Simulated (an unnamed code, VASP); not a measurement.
# One calculation of Al2InAs3, two programs

File INCAR:

```
ALGO = Normal
EDIFF = 1E-6
EDIFFG = -0.04
ENCUT = 600
GGA = PE
IBRION = 2
ISIF = 3
ISMEAR = 0
LASPH = T
LCHARG = F
LREAL = F
LWAVE = F
NELM = 60
NSW = 90
PREC = Accurate
SIGMA = 0.1
```

KPOINTS

```
k-points
0
Gamma
  6 6 2
```

The input POSCAR:

```
Al2InAs3
1.0
    3.9258917900      0.0000000000      0.0000000000
   -1.9629459000      3.3999220300      0.0000000000
    0.0000000000      0.0000000000      9.6164316800
Al In As
2 1 3
Direct
    0.3333333300      0.6666666700      0.6666666700
    0.6666666700      0.3333333300      0.3333333300
    0.0000000000      0.0000000000      0.0000000000
    0.0000000000      0.0000000000      0.7500000000
    0.3333333300      0.6666666700      0.4166666700
    0.6666666700      0.3333333300      0.0833333300
```

Input for the unnamed code:

```yaml
crystal:
  lattice:
    - [3.92589179, 0.0, 0.0]
    - [-1.9629459, 3.39992203, 0.0]
    - [0.0, 0.0, 9.61643168]
  atoms:
    - { symbol: Al, position: [0.33333333, 0.66666667, 0.66666667] }
    - { symbol: Al, position: [0.66666667, 0.33333333, 0.33333333] }
    - { symbol: In, position: [0.0, 0.0, 0.0] }
    - { symbol: As, position: [0.0, 0.0, 0.75] }
    - { symbol: As, position: [0.33333333, 0.66666667, 0.41666667] }
    - { symbol: As, position: [0.66666667, 0.33333333, 0.08333333] }
basis:
  ecutwfc: 420
kpoints:
  mp_grid: { grid: [6, 6, 2] }
hamiltonian:
  xc: pbe
scf:
  occupations: { method: gaussian, width: 0.1 }
  lower_state_search: "off"
output:
  forces: true
  stress: true
  eigenvalues: true
relax:
  adjacent_minimum: "off"
  f_tol: 0.04
  max_steps: 70
  cell: { stress_tol: 0.4 }
```

Alike in both runs: task relaxation of cell and atoms; functional PBE; k mesh 6 × 6 × 2; occupations gaussian, width 0.1 eV; no spin polarisation.

|  | VASP | unnamed code |
| --- | --- | --- |
| version | VASP 6.6.1 | unnamed code |
| potentials or method | VASP PAW PBE potentials, release 64 (Al, In_d, As), cutoff 600 eV | scalar-relativistic, plane waves, PAW |
| valence electrons in the cell | 34 | 64 |

|  | VASP | unnamed code | unnamed code less VASP |
| --- | --- | --- | --- |
| gap on the k mesh at the Fermi level, each at its own relaxed structure (eV) | 0.65 | 0.66 | +0.018 |
| relaxed volume (Å³/atom) | 25.42 | 25.34 | -0.084 |
| relaxed length of the cell vector where the two differ most in proportion (Å) | 4.158 | 4.153 | -0.0056 |

VASP's potentials hold 34 valence electrons a cell and the unnamed code's 64, so a difference there can come from the potentials and not from the codes.

Noted on VASP's run: the volume moved by over 15 %.

Cost of the runs:

- unnamed code: 13 s of wall time on 1 thread of an AMD EPYC 9R45 (Zen 5), started by `dft run input.yaml --threads 1 --pin off --max-ram 2560MiB --backend cpu --events-out ev --progress --plain --runs-dir out`.

Each time is that of a single run on a shared host, so it is rough. The unnamed code's time covers its whole relaxation, of 5 steps. The unnamed code was a development build.
